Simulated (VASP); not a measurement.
# Ga (Fd-3m) in VASP: notebook

Runs on Ga. Level: PBE. Tasks: single point.

All numbers are computed with VASP 6.6.1; they aren't measurements. Logs are shortened: lines on timing, memory, paths and dates and some standing lists are left out, and cuts for length are marked.

## 1. The cell of the first run

It takes space group Fd-3m (No. 227, cubic). Conventional cell: a = 5.877 Å, b = 5.877 Å, c = 5.877 Å, α = 90.00°, β = 90.00°, γ = 90.00°. Ga (site symmetry -43m) has 4 Ga at 2.54 Å within 3.4 Å.

This isn't the form of Ga at room conditions, which is orthorhombic.

## 2. Single point, PBE, non-collinear spin, zero start, spin-orbit coupling

INCAR

```
SYSTEM = Ga
  PREC = Accurate
  ENCUT = 520
  EDIFF = 1E-6
  ISMEAR = -1
  SIGMA = 0.05
  LREAL = .FALSE.
  LASPH = .TRUE.
  NELM = 150
  ALGO = Normal
  ISIF = 2
  LWAVE = .FALSE.
  LCHARG = .TRUE.
  LNONCOLLINEAR = .TRUE.
  MAGMOM = 0 0 0 0 0 0
  LORBIT = 11
  LSORBIT = .TRUE.
  GGA_COMPAT = .FALSE.
  LORBMOM = .TRUE.
  GGA = PE
  LVHAR = .TRUE.
  NBANDS = 38
```

KPOINTS

```
Automatic mesh
0
G
  12 12 12
  0 0 0
```

POSCAR

```
Ga
1.0
    0.0000000000      2.9386994231      2.9386994231
    2.9386994231      0.0000000000      2.9386994231
    2.9386994231      2.9386994231      0.0000000000
Ga
2
Direct
   -0.1250000000     -0.1250000000     -0.1250000000
    0.1250000000      0.1250000000      0.1250000000
```

Potentials or basis: VASP PAW PBE potentials, release 64 (Ga_d).

Command:

```bash
> cat potpaw_PBE.64/Ga_d/POTCAR > POTCAR
> mpirun -np 1 vasp_ncl > vasp.out
```

OUTCAR:

```text
SYSTEM = Ga
   PREC = Accurate
   ENCUT = 520
   EDIFF = 1E-6
   ISMEAR = -1
   LREAL = .FALSE.
   LASPH = .TRUE.
   NELM = 150
   ISIF = 2
   LNONCOLLINEAR = .TRUE.
   LORBIT = 11
   LSORBIT = .TRUE.
   GGA = PE

 ion  position               nearest neighbor table
   1  0.875  0.875  0.875-   2 2.54   2 2.54   2 2.54   2 2.54
   2  0.125  0.125  0.125-   1 2.54   1 2.54   1 2.54   1 2.54

  LATTYP: Found a face centered cubic cell.
 ALAT       =     5.8773988462

  Lattice vectors:

 A1 = (   0.0000000000,   2.9386994231,   2.9386994231)
 A2 = (   2.9386994231,   0.0000000000,   2.9386994231)
 A3 = (   2.9386994231,   2.9386994231,   0.0000000000)

Analysis of symmetry for initial positions (statically):
=====================================================================
 Subroutine PRICEL returns:
 Original cell was already a primitive cell.

 Routine SETGRP: Setting up the symmetry group for a
 face centered cubic supercell.

 Subroutine GETGRP returns: Found 48 space group operations
 (whereof 12 operations were pure point group operations)
 out of a pool of 48 trial point group operations.

The static configuration has the point symmetry D_3d.
 The point group associated with its full space group is O_h .

Analysis of symmetry for dynamics (positions and initial velocities):
=====================================================================
 Subroutine PRICEL returns:
 Original cell was already a primitive cell.

 Routine SETGRP: Setting up the symmetry group for a
 face centered cubic supercell.

 Subroutine GETGRP returns: Found 48 space group operations
 (whereof 12 operations were pure point group operations)
 out of a pool of 48 trial point group operations.

The dynamic configuration has the point symmetry D_3d.
 The point group associated with its full space group is O_h .

Analysis of structural, dynamic, and magnetic symmetry:
=====================================================================
 Subroutine PRICEL returns:
 Original cell was already a primitive cell.

 Routine SETGRP: Setting up the symmetry group for a
 face centered cubic supercell.

 Subroutine GETGRP returns: Found 48 space group operations
 (whereof 12 operations were pure point group operations)
 out of a pool of 48 trial point group operations.

The overall configuration has the point symmetry D_3d.
 The point group associated with its full space group is O_h .

 Subroutine INISYM returns: Found 48 space group operations
 (whereof 12 operations are pure point group operations),
 and found     1 'primitive' translations

----------------------------------------------------------------------------------------

                                     Primitive cell

  volume of cell :      50.7569

  direct lattice vectors                    reciprocal lattice vectors
     0.000000000  2.938699423  2.938699423    -0.170143294  0.170143294  0.170143294
     2.938699423  0.000000000  2.938699423     0.170143294 -0.170143294  0.170143294
     2.938699423  2.938699423  0.000000000     0.170143294  0.170143294 -0.170143294

  length of vectors
     4.155948580  4.155948580  4.155948580     0.294696830  0.294696830  0.294696830

  position of ions in fractional coordinates (direct lattice)
     0.875000000  0.875000000  0.875000000
     0.125000000  0.125000000  0.125000000

  ion indices of the primitive-cell ions
   primitive index   ion index
                 1           1
                 2           2

----------------------------------------------------------------------------------------

 KPOINTS: Automatic mesh

Automatic generation of k-mesh.
 Grid dimensions read from file:
 generate k-points for:   12   12   12

 Generating k-lattice:

  Cartesian coordinates                     Fractional coordinates (reciprocal lattice)
    -0.014178608  0.014178608  0.014178608     0.083333333  0.000000000  0.000000000
     0.014178608 -0.014178608  0.014178608     0.000000000  0.083333333  0.000000000
     0.014178608  0.014178608 -0.014178608     0.000000000  0.000000000  0.083333333

  Length of vectors
     0.024558069  0.024558069  0.024558069

  Shift w.r.t. Gamma in fractional coordinates (k-lattice)
     0.000000000  0.000000000  0.000000000

 Subroutine IBZKPT returns following result:
 ===========================================

 Found     72 irreducible k-points:

 Following reciprocal coordinates:
            Coordinates               Weight
  0.000000  0.000000  0.000000      1.000000
  0.083333  0.000000  0.000000      8.000000
  0.166667  0.000000  0.000000      8.000000
  0.250000  0.000000  0.000000      8.000000
  0.333333  0.000000  0.000000      8.000000
[... 48 lines left out ...]
   PSTRESS=    0.0 pullay stress
   NELECT =      26.0000    total number of electrons
   NUPDOWN=      -1.0000    fix difference up-down
   EMIN   =  10.00;   EMAX   =-10.00  energy-range for DOS
   EFERMI =   0.00;   METHOD = LEGACY
   ISMEAR =    -1;   SIGMA  =   0.05  broadening in eV -4-tet -1-fermi 0-gaus
   EFERMI_NEDOS =   21; number of points for ismear=-14 and -15
   IALGO  =     38    algorithm
   IMIX   =      4    mixing-type and parameters
     AMIX     =   0.40;   BMIX     =  1.00
     AMIX_MAG =   1.60;   BMIX_MAG =  1.00
  volume/ion in A,a.u.               =      25.38       171.26
  Fermi-wavevector in a.u.,A,eV,Ry     =   1.309888  2.475329 23.344960  1.715806
  Thomas-Fermi vector in A             =   2.440456
   LORBIT       =     11    0 simple, 1 ext, 2 COOP (PROOUT), +10 PAW based schemes
   GGA     = PE    functional components
   LHFCALC =     F    Hartree Fock is set to
   AEXX    =    0.0000 exact exchange contribution
   IVDW    =     0    specifies the selected vdW correction
   LEPSILON=     F    determine dielectric tensor
   LRPA    =     F    only Hartree local field effects (RPA)
  energy-cutoff  :      520.00
  volume of cell :       50.76
 maximum number of plane-waves:      2782
   NGX = 15   NGY = 15   NGZ = 15

 number of electron      26.0000008 magnetization      -0.0000000     -0.0000000     -0.0000000

 number of electron      26.0000008 magnetization       0.0000000      0.0000000      0.0000000

 number of electron      26.0000008 magnetization       0.0000000     -0.0000000     -0.0000000

 number of electron      26.0000008 magnetization       0.0000000     -0.0000000      0.0000000

 Free energy of the ion-electron system (eV)
  ---------------------------------------------------
  ext. energy  EPLUGINS =         0.00000000
  ---------------------------------------------------
  free energy    TOTEN  =        -5.27095602 eV

  energy without entropy =       -5.26054125  energy(sigma->0) =       -5.26574864

 E-fermi :   2.5688     XC(G=0):  -9.3013

 val. band max:        2.5662799180   @ k =   0.3333   0.3333   0.0000
 cond. band min:       2.5728876722   @ k =  -0.3333   0.3333   0.0833
 fundamental gap:      0.0066077541
 Fermi energy:         2.5688134436

 k-point     1 :       0.0000    0.0000    0.0000
  band No.  band energies     occupation
      1     -12.3625      1.00000
      2     -12.3625      1.00000
      3     -12.3625      1.00000
      4     -12.3625      1.00000
      5     -12.2864      1.00000
      6     -12.2864      1.00000
[... 973 lines left out ...]
     37      12.8727      0.00000
     38      12.8727      0.00000

 [... further k-points ...]

------------------------ aborting loop because EDIFF is reached ----------------------------------------

  FORCE on cell =-STRESS in cart. coord.  units (eV):
  Direction    XX          YY          ZZ          XY          YZ          ZX
  --------------------------------------------------------------------------------------
  -------------------------------------------------------------------------------------
  Total        0.0250360      0.0250360      0.0250360      0.0000000      0.0000000     -0.0000000
  in kB        0.7902787      0.7902787      0.7902787      0.0000000      0.0000000     -0.0000000
  external PRESSURE =       0.7902787 kB  Pullay stress =       0.0000000 kB

 VOLUME and BASIS-vectors are now :
 -----------------------------------------------------------------------------
  energy-cutoff  :      520.00
  volume of cell :       50.76
      direct lattice vectors                 reciprocal lattice vectors
     0.000000000  2.938699423  2.938699423    -0.170143294  0.170143294  0.170143294
     2.938699423  0.000000000  2.938699423     0.170143294 -0.170143294  0.170143294
     2.938699423  2.938699423  0.000000000     0.170143294  0.170143294 -0.170143294

 POSITION                                       TOTAL-FORCE (eV/Angst)
 -----------------------------------------------------------------------------------
      5.14272      5.14272      5.14272        -0.000000     -0.000000     -0.000000
      0.73467      0.73467      0.73467         0.000000      0.000000      0.000000
 -----------------------------------------------------------------------------------
    total drift:                                0.000000     -0.000000     -0.000000

  FREE ENERGIE OF THE ION-ELECTRON SYSTEM (eV)
  ---------------------------------------------------
  free  energy   TOTEN  =        -5.2709560213 eV

  energy  without entropy=       -5.2605412540  energy(sigma->0) =       -5.26574864

 orbital moment (x)

 # of ion     p       d       tot
 ----------------------------------------
  1        -0.000  -0.000  -0.000
  2        -0.000  -0.000  -0.000
 ----------------------------------------
           -0.000  -0.000  -0.000

 orbital moment (y)

 # of ion     p       d       tot
 ----------------------------------------
  1        -0.000  -0.000  -0.000
  2        -0.000  -0.000  -0.000
 ----------------------------------------
           -0.000  -0.000  -0.000

 orbital moment (z)

 # of ion     p       d       tot
 ----------------------------------------
  1         0.000  -0.000   0.000
  2        -0.000  -0.000  -0.000
 ----------------------------------------
            0.000  -0.000  -0.000

 Spin-Orbit-Coupling matrix elements

 Ion:    1  E_soc:     -0.0117710
 l=   1
     0.0000000    -0.0011185    -0.0011185
    -0.0011185     0.0000000    -0.0011185
    -0.0011185    -0.0011185     0.0000000
 l=   2
     0.0000000    -0.0001681     0.0000000    -0.0001681    -0.0006753
    -0.0001681     0.0000000    -0.0005065    -0.0001681    -0.0001688
     0.0000000    -0.0005065     0.0000000    -0.0005065     0.0000000
    -0.0001681    -0.0001681    -0.0005065     0.0000000    -0.0001688
    -0.0006753    -0.0001688     0.0000000    -0.0001688     0.0000000
 l=   3
     0.0000000     0.0000000     0.0000000     0.0000000     0.0000000     0.0000000     0.0000000
     0.0000000     0.0000000     0.0000000     0.0000000     0.0000000     0.0000000     0.0000000
     0.0000000     0.0000000     0.0000000     0.0000000     0.0000000     0.0000000     0.0000000
     0.0000000     0.0000000     0.0000000     0.0000000     0.0000000     0.0000000     0.0000000
     0.0000000     0.0000000     0.0000000     0.0000000     0.0000000     0.0000000     0.0000000
     0.0000000     0.0000000     0.0000000     0.0000000     0.0000000     0.0000000     0.0000000
     0.0000000     0.0000000     0.0000000     0.0000000     0.0000000     0.0000000     0.0000000

 Ion:    2  E_soc:     -0.0117710
 l=   1
     0.0000000    -0.0011185    -0.0011185
    -0.0011185     0.0000000    -0.0011185
    -0.0011185    -0.0011185     0.0000000
 l=   2
     0.0000000    -0.0001681     0.0000000    -0.0001681    -0.0006753
    -0.0001681     0.0000000    -0.0005065    -0.0001681    -0.0001688
     0.0000000    -0.0005065     0.0000000    -0.0005065     0.0000000
    -0.0001681    -0.0001681    -0.0005065     0.0000000    -0.0001688
    -0.0006753    -0.0001688     0.0000000    -0.0001688     0.0000000
 l=   3
     0.0000000     0.0000000     0.0000000     0.0000000     0.0000000     0.0000000     0.0000000
     0.0000000     0.0000000     0.0000000     0.0000000     0.0000000     0.0000000     0.0000000
     0.0000000     0.0000000     0.0000000     0.0000000     0.0000000     0.0000000     0.0000000
     0.0000000     0.0000000     0.0000000     0.0000000     0.0000000     0.0000000     0.0000000
     0.0000000     0.0000000     0.0000000     0.0000000     0.0000000     0.0000000     0.0000000
     0.0000000     0.0000000     0.0000000     0.0000000     0.0000000     0.0000000     0.0000000
     0.0000000     0.0000000     0.0000000     0.0000000     0.0000000     0.0000000     0.0000000

 total charge

# of ion       s       p       d       tot
------------------------------------------
    1        1.004   0.655   9.939  11.598
    2        1.004   0.655   9.939  11.598
--------------------------------------------------
tot          2.009   1.309  19.878  23.196

 magnetization (x)

# of ion       s       p       d       tot
------------------------------------------
    1        0.000   0.000  -0.000   0.000
    2        0.000   0.000  -0.000   0.000
--------------------------------------------------
tot          0.000   0.000  -0.000   0.000

 magnetization (y)

# of ion       s       p       d       tot
------------------------------------------
    1        0.000  -0.000   0.000  -0.000
    2        0.000  -0.000   0.000  -0.000
--------------------------------------------------
tot          0.000  -0.000   0.000  -0.000

 magnetization (z)

# of ion       s       p       d       tot
------------------------------------------
    1        0.000   0.000   0.000   0.000
    2        0.000   0.000   0.000   0.000
--------------------------------------------------
tot          0.000   0.000   0.000   0.000
```

Run time: 1.8 min. Hardware: 1 thread of Intel Xeon 6975P-C (Granite Rapids), shared host; peak memory 0.41 GiB.

Results:

* Free energy: -5.2710 eV
* Pressure: 0.1 GPa
* Net moment: 0.00 μB per cell
* Valence electrons inside the program's atomic spheres: Ga 11.60

Moments on the atoms (μB; x, y, z):
```
Ga  0.00 0.00 0.00
Ga  0.00 0.00 0.00
```

## 3. Single point, PBE, non-collinear spin, zero start, spin-orbit coupling

INCAR

```
PREC = Accurate
ENCUT = 520
EDIFF = 1E-7
ISMEAR = -1
SIGMA = 0.05
LREAL = F
LASPH = T
NELM = 150
ALGO = Normal
ISIF = 2
LWAVE = F
LCHARG = F
MAGMOM = 0 0 0 0 0 0
LORBIT = 11
LSORBIT = T
GGA_COMPAT = F
LORBMOM = T
GGA = PE
NBANDS = 38
```

KPOINTS

```
Automatic mesh
0
Gamma
  12 12 12
```

POSCAR is that of step 2.

Potentials or basis: VASP PAW PBE potentials, release 64 (Ga_d).

Command:

```bash
> cat potpaw_PBE.64/Ga_d/POTCAR > POTCAR
> mpirun -np 1 vasp_ncl > vasp.out
```

Run time: 2.2 min. Hardware: 1 thread of Intel Xeon 6975P-C (Granite Rapids), shared host; peak memory 0.41 GiB.

It converged, with:

```
Free energy                                           : -5.2710 eV
Pressure                                              : 0.1 GPa
Net moment                                            : 0.00 μB per cell
Valence electrons inside the program's atomic spheres : Ga 11.60
```

Moments on the atoms (μB; x, y, z):
```
Ga  0.00 0.00 0.00
Ga  0.00 0.00 0.00
```
